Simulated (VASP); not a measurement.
# Mn3Sn (P6_3/mmc) in VASP: single point with PBEsol

Aim: the single point of Mn3Sn with PBEsol.

Program: VASP 6.6.1. These are calculated values, not measurements. Logs are shortened: lines on timing, memory, paths and dates and some standing lists are left out, and cuts for length are marked.

**1. The cell of the first run**

Symmetry: P6_3/mmc, No. 194, hexagonal system. Conventional cell: a = 5.366 Å, b = 5.366 Å, c = 4.245 Å, α = 90.00°, β = 90.00°, γ = 120.00°. Within 3.5 Å of Sn (site symmetry -6m2) lie 12 Mn at 2.69 to 2.72 Å. Mn (site symmetry mm2) has 8 Mn at 2.43 to 2.94 Å and 4 Sn at 2.69 to 2.72 Å within 3.2 Å.

**2. Single point, PBEsol, collinear spin, ferromagnetic start**

INCAR reads:

```
  PREC = Accurate
  ENCUT = 520
  EDIFF = 1E-6
  ISMEAR = -1
  SIGMA = 0.05
  LREAL = F
  LASPH = T
  NELM = 150
  ALGO = Fast
  ISIF = 2
  LWAVE = F
  LCHARG = T
  ISPIN = 2
  MAGMOM = 0 0 4 4 4 4 4 4
  LORBIT = 11
  LMAXMIX = 4
  GGA = PS
  LELF = T
  LVHAR = T
  NBANDS = 67
```

KPOINTS reads:

```
regular mesh
0
Gamma
  6 6 6
```

POSCAR reads:

```
Mn3Sn
1.0
    5.3664199128      0.0000000000      0.0000000000
   -2.6832099564      4.6474559719      0.0000000000
    0.0000000000      0.0000000000      4.2454738877
Sn Mn
2 6
Direct
    0.6666666667      0.3333333333      0.7500000000
    0.3333333333      0.6666666667      0.2500000000
    0.6980030817      0.8490015408      0.7500000000
    0.8490015408      0.1509984592      0.2500000000
    0.1509984592      0.3019969183      0.7500000000
    0.3019969183      0.1509984592      0.2500000000
    0.1509984592      0.8490015408      0.7500000000
    0.8490015408      0.6980030817      0.2500000000
```

Potentials or basis: VASP PAW PBE potentials, release 64 (Sn_d, Mn_pv).

Launch:

```sh
> cat potpaw_PBE.64/Sn_d/POTCAR potpaw_PBE.64/Mn_pv/POTCAR > POTCAR
> mpirun -np 1 vasp_std > vasp.out
```

OUTCAR:

```text
PREC = Accurate
   ENCUT = 520
   EDIFF = 1E-6
   ISMEAR = -1
   LREAL = F
   LASPH = T
   NELM = 150
   ISIF = 2
   ISPIN = 2
   LORBIT = 11
   GGA = PS

 ion  position               nearest neighbor table
   1  0.667  0.333  0.750-   5 2.69   5 2.69   3 2.69   7 2.69   7 2.69   3 2.69   4 2.72   4 2.72
                             6 2.72   6 2.72   8 2.72   8 2.72   2 3.76   2 3.76   2 3.76   2 3.76
   2  0.333  0.667  0.250-   8 2.69   8 2.69   6 2.69   4 2.69   4 2.69   6 2.69   7 2.72   7 2.72
                             3 2.72   3 2.72   5 2.72   5 2.72   1 3.76   1 3.76   1 3.76   1 3.76
   3  0.698  0.849  0.750-   7 2.43   5 2.43   8 2.54   8 2.54   4 2.54   4 2.54   1 2.69   1 2.69
                             2 2.72   2 2.72   7 2.94   5 2.94
   4  0.849  0.151  0.250-   6 2.43   8 2.43   5 2.54   5 2.54   3 2.54   3 2.54   2 2.69   2 2.69
                             1 2.72   1 2.72   6 2.94   8 2.94
   5  0.151  0.302  0.750-   3 2.43   7 2.43   6 2.54   6 2.54   4 2.54   4 2.54   1 2.69   1 2.69
                             2 2.72   2 2.72   7 2.94   3 2.94
   6  0.302  0.151  0.250-   4 2.43   8 2.43   5 2.54   5 2.54   7 2.54   7 2.54   2 2.69   2 2.69
                             1 2.72   1 2.72   4 2.94   8 2.94
   7  0.151  0.849  0.750-   3 2.43   5 2.43   8 2.54   8 2.54   6 2.54   6 2.54   1 2.69   1 2.69
                             2 2.72   2 2.72   3 2.94   5 2.94
   8  0.849  0.698  0.250-   4 2.43   6 2.43   3 2.54   3 2.54   7 2.54   7 2.54   2 2.69   2 2.69
                             1 2.72   1 2.72   4 2.94   6 2.94

  LATTYP: Found a hexagonal cell.
 ALAT       =     5.3664199128
 C/A-ratio  =     0.7911184657

  Lattice vectors:

 A1 = (   5.3664199128,   0.0000000000,   0.0000000000)
 A2 = (  -2.6832099564,   4.6474559719,   0.0000000000)
 A3 = (   0.0000000000,   0.0000000000,   4.2454738877)

Analysis of symmetry for initial positions (statically):
=====================================================================
 Subroutine PRICEL returns:
 Original cell was already a primitive cell.

 Routine SETGRP: Setting up the symmetry group for a
 hexagonal supercell.

 Subroutine GETGRP returns: Found 24 space group operations
 (whereof 12 operations were pure point group operations)
 out of a pool of 24 trial point group operations.

The static configuration has the point symmetry D_3d.
 The point group associated with its full space group is D_6h.

Analysis of symmetry for dynamics (positions and initial velocities):
=====================================================================
 Subroutine PRICEL returns:
 Original cell was already a primitive cell.

 Routine SETGRP: Setting up the symmetry group for a
 hexagonal supercell.

 Subroutine GETGRP returns: Found 24 space group operations
 (whereof 12 operations were pure point group operations)
 out of a pool of 24 trial point group operations.

The dynamic configuration has the point symmetry D_3d.
 The point group associated with its full space group is D_6h.

Analysis of structural, dynamic, and magnetic symmetry:
=====================================================================
 Subroutine PRICEL returns:
 Original cell was already a primitive cell.

 Routine SETGRP: Setting up the symmetry group for a
 hexagonal supercell.

 Subroutine GETGRP returns: Found 24 space group operations
 (whereof 12 operations were pure point group operations)
 out of a pool of 24 trial point group operations.

The overall configuration has the point symmetry D_3d.
 The point group associated with its full space group is D_6h.

 Subroutine INISYM returns: Found 24 space group operations
 (whereof 12 operations are pure point group operations),
 and found     1 'primitive' translations

----------------------------------------------------------------------------------------

                                     Primitive cell

  volume of cell :     105.8830

  direct lattice vectors                    reciprocal lattice vectors
     5.366419913  0.000000000  0.000000000     0.186343972  0.107585742  0.000000000
    -2.683209956  4.647455972  0.000000000     0.000000000  0.215171484  0.000000000
     0.000000000  0.000000000  4.245473888     0.000000000  0.000000000  0.235544965

  length of vectors
     5.366419913  5.366419913  4.245473888     0.215171484  0.215171484  0.235544965
[... 83 lines left out ...]
 SYSTEM =  unknown system
   PREC   = accura    normal or accurate (medium, high low for compatibility)
   ISTART =      0    job   : 0-new  1-cont  2-samecut
   ICHARG =      2    charge: 1-file 2-atom 10-const
   ISPIN  =      2    spin polarized calculation?
   LNONCOLLINEAR =      F non collinear calculations
   LSORBIT =      F    spin-orbit coupling
   LASPH  =      T    aspherical Exc in radial PAW
   ENCUT  =  520.0 eV  38.22 Ry    6.18 a.u.   9.98  9.98  7.89*2*pi/ulx,y,z
   NELM   =    150;   NELMIN=  2; NELMDL= -5     # of ELM steps
   EDIFF  = 0.1E-05   stopping-criterion for ELM
   LREAL  =      F    real-space projection
   EDIFFG = 0.1E-04   stopping-criterion for IOM
   NSW    =      0    number of steps for IOM
   IBRION =     -1    ionic relax: 0-MD 1-quasi-New 2-CG
   NFREE  =      0    steps in history (QN), initial steepest desc. (CG)
   ISIF   =      2    stress and relaxation
   ISYM   =      2    0-nonsym 1-usesym 2-fastsym
   POTIM  = 0.5000    time-step for ionic-motion
   TEBEG  =    0.0;   TEEND  =   0.0 temperature during run
   PSTRESS=    0.0 pullay stress
   NELECT =     106.0000    total number of electrons
   NUPDOWN=      -1.0000    fix difference up-down
   EMIN   =  10.00;   EMAX   =-10.00  energy-range for DOS
   EFERMI =   0.00;   METHOD = LEGACY
   ISMEAR =    -1;   SIGMA  =   0.05  broadening in eV -4-tet -1-fermi 0-gaus
   EFERMI_NEDOS =   21; number of points for ismear=-14 and -15
   IALGO  =     68    algorithm
   IMIX   =      4    mixing-type and parameters
     AMIX     =   0.40;   BMIX     =  1.00
     AMIX_MAG =   1.60;   BMIX_MAG =  1.00
  volume/ion in A,a.u.               =      13.24        89.32
  Fermi-wavevector in a.u.,A,eV,Ry     =   1.637702  3.094807 36.491726  2.682066
  Thomas-Fermi vector in A             =   2.728797
   LORBIT       =     11    0 simple, 1 ext, 2 COOP (PROOUT), +10 PAW based schemes
   GGA     = PS    functional components
   LHFCALC =     F    Hartree Fock is set to
   AEXX    =    0.0000 exact exchange contribution
   IVDW    =     0    specifies the selected vdW correction
   LEPSILON=     F    determine dielectric tensor
   LRPA    =     F    only Hartree local field effects (RPA)
 spin polarized calculation
 RMM-DIIS sequential band-by-band and
  energy-cutoff  :      520.00
  volume of cell :      105.88
 maximum number of plane-waves:      2874
 NGX is ok and might be reduce to    40

 number of electron     106.0000031 magnetization      10.6996442

 number of electron     106.0000030 magnetization       9.9055418

 Free energy of the ion-electron system (eV)
  ---------------------------------------------------
  ext. energy  EPLUGINS =         0.00000000
  ---------------------------------------------------
  free energy    TOTEN  =       -65.75367358 eV

  energy without entropy =      -65.69728471  energy(sigma->0) =      -65.72547915

 E-fermi :  10.6649     XC(G=0): -13.2780

 val. band max:       10.6442719907   @ k =   0.3333   0.3333   0.5000
 cond. band min:      10.6710882480   @ k =   0.5000  -0.0000   0.3333
 fundamental gap:      0.0268162573
 Fermi energy:        10.6648803015

 spin component 1

 k-point     1 :       0.0000    0.0000    0.0000
  band No.  band energies     occupation
      1     -37.8425      1.00000
      2     -37.8098      1.00000
      3     -37.7788      1.00000
      4     -37.7788      1.00000
      5     -37.7536      1.00000
      6     -37.7421      1.00000
[... 1621 lines left out ...]
     64      12.0057      0.00000
     65      12.1907      0.00000

 [... further k-points ...]

 spin component 2

 k-point     1 :       0.0000    0.0000    0.0000
  band No.  band energies     occupation
      1     -36.1192      1.00000
      2     -36.0972      1.00000
      3     -36.0085      1.00000
      4     -36.0085      1.00000
      5     -36.0013      1.00000
      6     -35.9710      1.00000
[... 1621 lines left out ...]
     64      13.2513      0.00000
     65      13.5283      0.00000

 [... further k-points ...]

 [bands above 65 left out]

------------------------ aborting loop because EDIFF is reached ----------------------------------------

  FORCE on cell =-STRESS in cart. coord.  units (eV):
  Direction    XX          YY          ZZ          XY          YZ          ZX
  --------------------------------------------------------------------------------------
  -------------------------------------------------------------------------------------
  Total        0.1012951      0.1012951      0.0672362      0.0000000      0.0000000      0.0000000
  in kB        1.5327555      1.5327555      1.0173903      0.0000000      0.0000000      0.0000000
  external PRESSURE =       1.3609671 kB  Pullay stress =       0.0000000 kB

 VOLUME and BASIS-vectors are now :
 -----------------------------------------------------------------------------
  energy-cutoff  :      520.00
  volume of cell :      105.88
      direct lattice vectors                 reciprocal lattice vectors
     5.366419913  0.000000000  0.000000000     0.186343972  0.107585742  0.000000000
    -2.683209956  4.647455972  0.000000000     0.000000000  0.215171484  0.000000000
     0.000000000  0.000000000  4.245473888     0.000000000  0.000000000  0.235544965

 POSITION                                       TOTAL-FORCE (eV/Angst)
 -----------------------------------------------------------------------------------
      2.68321      1.54915      3.18411        -0.000000      0.000000     -0.000000
     -0.00000      3.09830      1.06137        -0.000000      0.000000      0.000000
      1.46773      3.94570      3.18411         0.002179      0.001258      0.000000
      4.15094      0.70176      1.06137         0.002179     -0.001258     -0.000000
      0.00000      1.40352      3.18411        -0.000000     -0.002516      0.000000
      1.21548      0.70176      1.06137        -0.002179     -0.001258     -0.000000
     -1.46773      3.94570      3.18411        -0.002179      0.001258      0.000000
      2.68321      3.24394      1.06137        -0.000000      0.002516     -0.000000
 -----------------------------------------------------------------------------------
    total drift:                               -0.000000      0.000000      0.000000

  FREE ENERGIE OF THE ION-ELECTRON SYSTEM (eV)
  ---------------------------------------------------
  free  energy   TOTEN  =       -65.7536735783 eV

  energy  without entropy=      -65.6972847139  energy(sigma->0) =      -65.72547915

 total charge

# of ion       s       p       d       tot
------------------------------------------
    1        1.087   1.461  10.098  12.646
    2        1.087   1.461  10.098  12.646
    3        0.357   6.321   5.189  11.867
    4        0.357   6.321   5.189  11.867
    5        0.357   6.321   5.189  11.867
    6        0.357   6.321   5.189  11.867
    7        0.357   6.321   5.189  11.867
    8        0.357   6.321   5.189  11.867
--------------------------------------------------
tot          4.315  40.846  51.332  96.493

 magnetization (x)

# of ion       s       p       d       tot
------------------------------------------
    1       -0.020  -0.106   0.035  -0.091
    2       -0.020  -0.106   0.035  -0.091
    3       -0.000   0.002   1.639   1.641
    4       -0.000   0.002   1.639   1.641
    5       -0.000   0.002   1.639   1.641
    6       -0.000   0.002   1.639   1.641
    7       -0.000   0.002   1.639   1.641
    8       -0.000   0.002   1.639   1.641
--------------------------------------------------
tot         -0.042  -0.201   9.905   9.663
```

It used 490 s of CPU time on 1 thread of Intel(R) Xeon(R) Processor (Emerald Rapids), with other jobs on the host.

Results:

| Item | Value |
| --- | --- |
| Free energy | -65.7537 eV |
| Pressure | 0.1 GPa |
| Net moment | 9.91 μB per cell |
| Site moments | Sn -0.09; Mn +1.64 μB |
| Valence electrons inside the program's atomic spheres | Sn 12.65; Mn 11.87 |

Forces in eV/Å, atoms in the order of the input:
```
Sn   0.000  0.000  0.000
Sn   0.000  0.000  0.000
Mn   0.002  0.001  0.000
Mn   0.002 -0.001  0.000
Mn   0.000 -0.003  0.000
Mn  -0.002 -0.001  0.000
Mn  -0.002  0.001  0.000
Mn   0.000  0.003  0.000
```

Caveat: the PAW data sets were made with another functional, which shifts forces and pressure a little; spin-orbit coupling is left out, which moves the levels of the heavy elements.
